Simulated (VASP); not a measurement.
# C in VASP: notebook, part 3 of 3

VASP 6.6.1. The steps go on from the part before.

### Step 5. Single point, r2SCAN (9.85 Å³/atom)

Contents of POSCAR:

```
C
1.0
    1.2289692260     -2.1282539554      0.0000000000
    1.2289692260      2.1282539554      0.0000000000
    0.0000000000      0.0000000000      7.5309512112
C
4
Direct
    0.0833292687      0.9166707313      0.7494265568
    0.5833292687      0.4166707313      0.2505734432
    0.9166707313      0.0833292687      0.2505734432
    0.4166707313      0.5833292687      0.7494265568
```

Contents of INCAR.step1:

```
PREC     = Accurate       # precision mode
ENCUT    = 520            # plane-wave cutoff, eV
ISMEAR   = 0              # smearing method
SIGMA    = 0.1            # smearing width, eV
LREAL    = False          # projectors in reciprocal space
LASPH    = True           # aspherical terms in the spheres
NELM     = 80             # most SCF steps
NBANDS   = 16             # bands
GGA      = PE             # functional
ALGO     = Normal         # electronic algorithm
EDIFF    = 1E-4           # SCF threshold, eV
LWAVE    = True           # write WAVECAR
LCHARG   = False          # write CHGCAR
```

Contents of INCAR.step2:

```
PREC     = Accurate       # precision mode
ENCUT    = 520            # plane-wave cutoff, eV
EDIFF    = 1E-6           # SCF threshold, eV
ISMEAR   = 0              # smearing method
SIGMA    = 0.1            # smearing width, eV
LREAL    = False          # projectors in reciprocal space
LASPH    = True           # aspherical terms in the spheres
NELM     = 80             # most SCF steps
ALGO     = Normal         # electronic algorithm
ISIF     = 2              # what is computed and relaxed
LWAVE    = False          # write WAVECAR
LCHARG   = False          # write CHGCAR
METAGGA  = R2SCAN         # meta-GGA
LMIXTAU  = True         
NBANDS   = 16             # bands
ISTART   = 1
```

Contents of KPOINTS:

```
Automatic mesh
0
Gamma
  18 18 6
```

The run is started by

```sh
$ cat potpaw_PBE.64/C/POTCAR > POTCAR
$ cp INCAR.step1 INCAR
$ mpirun -np 1 vasp_std > vasp.out
$ cp INCAR.step2 INCAR
$ mpirun -np 1 vasp_std > vasp.out
```

It took 4.6 min on 1 thread of Intel Xeon 6975P-C (Granite Rapids), shared host; peak memory 0.27 GiB.

The run converged. Its results:

```
Free energy            : -39.7424 eV
Pressure               : -0.2 GPa
Band gap on the k mesh : zero (filled and empty bands touch)
```

Stress tensor (GPa, compression positive):
```
 0.19  0.00  0.00
 0.00  0.19  0.00
 0.00  0.00 -0.88
```

Levels at points of the mesh, in eV from the Fermi level:
| k point | band 5 | band 6 | band 7 | band 8 | band 9 | band 10 | band 11 | band 12 |
| --- | --- | --- | --- | --- | --- | --- | --- | --- |
| (0.00, 0.00, 0.00) | -3.23 | -3.22 | -3.22 | -3.22 | 3.59 | 8.48 | 8.69 | 8.70 |
| (0.50, 0.00, 0.00) | -6.83 | -6.83 | -2.56 | -2.56 | 1.86 | 1.86 | 7.75 | 7.75 |
| (0.50, 0.50, 0.00) | -6.84 | -6.82 | -2.88 | -2.14 | 1.34 | 2.29 | 7.66 | 7.83 |
| (0.00, 0.00, 0.50) | -3.22 | -3.22 | -3.22 | -3.22 | 5.52 | 5.55 | 8.71 | 8.71 |
| (0.50, 0.00, 0.50) | -6.83 | -6.83 | -2.53 | -2.53 | 1.78 | 1.78 | 7.75 | 7.75 |
| (0.50, 0.50, 0.50) | -6.83 | -6.83 | -2.53 | -2.52 | 1.77 | 1.78 | 7.74 | 7.75 |

Caveat: the PAW data sets were made with another functional, which shifts forces and pressure a little.

### Step 6. Single point, r2SCAN

This run uses another cell than the first one, of 8.91 Å³/atom.

Contents of POSCAR:

```
C
1.0
    2.4071233895      0.0000000000      0.0000000000
    0.0000000000      4.1678639284      0.0000000000
    0.0000000000      0.0000000000      7.1064922166
C
8
Direct
    0.5000000000      0.4166344319      0.7500000000
    0.5000000000      0.9166344319      0.2500000000
    0.5000000000      0.5833655681      0.2500000000
    0.5000000000      0.0833655681      0.7500000000
    0.0000000000      0.9166344319      0.7500000000
    0.0000000000      0.4166344319      0.2500000000
    0.0000000000      0.0833655681      0.2500000000
    0.0000000000      0.5833655681      0.7500000000
```

INCAR.step1, as its differences from that of step 5:

```diff
@@ -6,4 +6,4 @@
 LASPH    = True           # aspherical terms in the spheres
-NELM     = 80             # most SCF steps
-NBANDS   = 16             # bands
+NELM     = 100            # most SCF steps
+NBANDS   = 26             # bands
 GGA      = PE             # functional
```

INCAR.step2, as its differences from that of step 5:

```diff
@@ -7,3 +7,3 @@
 LASPH    = True           # aspherical terms in the spheres
-NELM     = 80             # most SCF steps
+NELM     = 100            # most SCF steps
 ALGO     = Normal         # electronic algorithm
@@ -14,3 +14,3 @@
 LMIXTAU  = True         
-NBANDS   = 16             # bands
+NBANDS   = 26             # bands
 ISTART   = 1
```

Contents of KPOINTS:

```
regular mesh
0
Gamma
  14 8 6
```

Potentials or basis: VASP PAW PBE potentials, release 64 (C).

The run is started by

```sh
$ cat potpaw_PBE.64/C/POTCAR > POTCAR
$ cp INCAR.step1 INCAR
$ mpirun -np 1 vasp_std > vasp.out
$ cp INCAR.step2 INCAR
$ mpirun -np 1 vasp_std > vasp.out
```

OUTCAR:

```text
PREC = Accurate
   ENCUT = 520
   EDIFF = 1E-6
   ISMEAR = 0
   LREAL = False
   LASPH = True
   NELM = 100
   ISIF = 2
   METAGGA = R2SCAN
   ISTART = 1

 ion  position               nearest neighbor table
   1  0.500  0.417  0.750-   4 1.39   8 1.39   8 1.39
   2  0.500  0.917  0.250-   3 1.39   7 1.39   7 1.39
   3  0.500  0.583  0.250-   2 1.39   6 1.39   6 1.39
   4  0.500  0.083  0.750-   1 1.39   5 1.39   5 1.39
   5  0.000  0.917  0.750-   8 1.39   4 1.39   4 1.39
   6  0.000  0.417  0.250-   7 1.39   3 1.39   3 1.39
   7  0.000  0.083  0.250-   6 1.39   2 1.39   2 1.39
   8  0.000  0.583  0.750-   5 1.39   1 1.39   1 1.39

  LATTYP: Found a simple orthorhombic cell.
 ALAT       =     2.4071233895
 B/A-ratio  =     1.7314708280
 C/A-ratio  =     2.9522758358

  Lattice vectors:

 A1 = (   2.4071233895,   0.0000000000,   0.0000000000)
 A2 = (   0.0000000000,   4.1678639284,   0.0000000000)
 A3 = (   0.0000000000,   0.0000000000,   7.1064922166)

[... 204 lines left out ...]
 cond. band min:       4.5037479553   @ k =   0.3571   0.0000   0.0000
 fundamental gap:      0.1043755675
 Fermi energy:         4.4701379601

 k-point     1 :       0.0000    0.0000    0.0000
  band No.  band energies     occupation
      1     -16.8856      2.00000
      2     -16.7050      2.00000
      3     -11.0344      2.00000
      4     -10.9017      2.00000
      5      -9.9866      2.00000
      6      -9.8847      2.00000
[... 685 lines left out ...]
     25      14.9504      0.00000
     26      14.9504      0.00000

 [... further k-points ...]

------------------------ aborting loop because EDIFF is reached ----------------------------------------

  FORCE on cell =-STRESS in cart. coord.  units (eV):
  Direction    XX          YY          ZZ          XY          YZ          ZX
  --------------------------------------------------------------------------------------
  -------------------------------------------------------------------------------------
  Total       12.4466051     12.3252749     -0.0519959      0.0000000      0.0000000      0.0000000
  in kB      279.7011963    276.9746538     -1.1684575      0.0000000      0.0000000      0.0000000
  external PRESSURE =     185.1691309 kB  Pullay stress =       0.0000000 kB

 VOLUME and BASIS-vectors are now :
 -----------------------------------------------------------------------------
  energy-cutoff  :      520.00
  volume of cell :       71.30
      direct lattice vectors                 reciprocal lattice vectors
     2.407123390  0.000000000  0.000000000     0.415433627  0.000000000  0.000000000
     0.000000000  4.167863928  0.000000000     0.000000000  0.239931058  0.000000000
     0.000000000  0.000000000  7.106492217     0.000000000  0.000000000  0.140716400

 POSITION                                       TOTAL-FORCE (eV/Angst)
 -----------------------------------------------------------------------------------
      1.20356      1.73648      5.32987         0.000000      0.000839      0.000000
      1.20356      3.82041      1.77662        -0.000000      0.000839      0.000000
      1.20356      2.43139      1.77662         0.000000     -0.000839     -0.000000
      1.20356      0.34746      5.32987        -0.000000     -0.000839      0.000000
      0.00000      3.82041      5.32987         0.000000      0.000839      0.000000
      0.00000      1.73648      1.77662        -0.000000      0.000839      0.000000
      0.00000      0.34746      1.77662         0.000000     -0.000839     -0.000000
      0.00000      2.43139      5.32987        -0.000000     -0.000839     -0.000000
 -----------------------------------------------------------------------------------
    total drift:                                0.000000      0.000000     -0.000000

  FREE ENERGIE OF THE ION-ELECTRON SYSTEM (eV)
  ---------------------------------------------------
  free  energy   TOTEN  =       -79.2355972922 eV

  energy  without entropy=      -79.2349303711  energy(sigma->0) =      -79.23526383
```

OSZICAR.step1:

```text
N       E                     dE             d eps       ncg     rms          rms(c)
DAV:   1     0.112387410124E+03    0.11239E+03   -0.16234E+04  8320   0.115E+03
DAV:   2    -0.705266119145E+02   -0.18291E+03   -0.16962E+03 10898   0.248E+02
DAV:   3    -0.792715477479E+02   -0.87449E+01   -0.86581E+01 10952   0.521E+01
DAV:   4    -0.793893368463E+02   -0.11779E+00   -0.11762E+00 10642   0.689E+00
DAV:   5    -0.793921502194E+02   -0.28134E-02   -0.28122E-02 10818   0.102E+00    0.138E+01
DAV:   6    -0.748331804395E+02    0.45590E+01   -0.40054E+00  9274   0.971E+00    0.811E+00
DAV:   7    -0.733705922517E+02    0.14626E+01   -0.47247E+00  9474   0.106E+01    0.237E+00
DAV:   8    -0.733946532190E+02   -0.24061E-01   -0.17212E-01  9578   0.196E+00    0.378E-01
DAV:   9    -0.733929240507E+02    0.17292E-02   -0.51565E-03 10680   0.376E-01    0.146E-01
DAV:  10    -0.733935545754E+02   -0.63052E-03   -0.14378E-03  9416   0.200E-01    0.101E-01
DAV:  11    -0.733935494111E+02    0.51643E-05   -0.28597E-05  7150   0.309E-02
   1 F= -.73393549E+02 E0= -.73393182E+02  d E =-.734055E-03
```

Wall time 6.1 min (1 thread of AMD EPYC 9R45 (Zen 5), shared host); peak memory 0.28 GiB.

What came out:

| Quantity | Value |
| --- | --- |
| Free energy | -79.2356 eV |
| Pressure | 18.5 GPa |

Caveat: the stress differs along the axes, from -0 to 28 GPa; the PAW data sets were made with another functional, which shifts forces and pressure a little.

### Step 7. The runs side by side

| cell | k mesh | gap on the mesh (eV) | pressure (GPa) |
| --- | --- | --- | --- |
| a = 2.456, b = 4.253, c = 6.902 Å, 8 atoms, atomic positions A | 14 × 8 × 6 | none | 0.9 |
| a = 2.456, b = 4.253, c = 6.973 Å, 8 atoms, atomic positions A | 14 × 8 × 6 | none | 0.8 |
| a = 2.457, b = 2.457, c = 7.322 Å, angles 90.0, 90.0, 120.0°, 4 atoms, atomic positions B | 18 × 18 × 6 | none | 0.1 |
| a = 2.458, b = 2.458, c = 7.531 Å, angles 90.0, 90.0, 120.0°, 4 atoms, atomic positions C | 18 × 18 × 6 | none | -0.2 |
| a = 2.407, b = 4.168, c = 7.106 Å, 8 atoms, atomic positions D | 14 × 8 × 6 | - | 18.5 |

Alike in all rows: task single point; level r2SCAN; potentials or basis VASP PAW PBE potentials, release 64 (C); no spin polarisation; cutoff (eV) 520; smearing gaussian 0.1 eV.

Caveats: the PAW data sets were made with another functional, which shifts forces and pressure a little; the stress differs along the axes, from -0 to 28 GPa (at least some runs).

Absolute energies hang on the potentials; compare differences alone.

The gap in the log of VASP goes by the Fermi energy; the results here count the filled bands.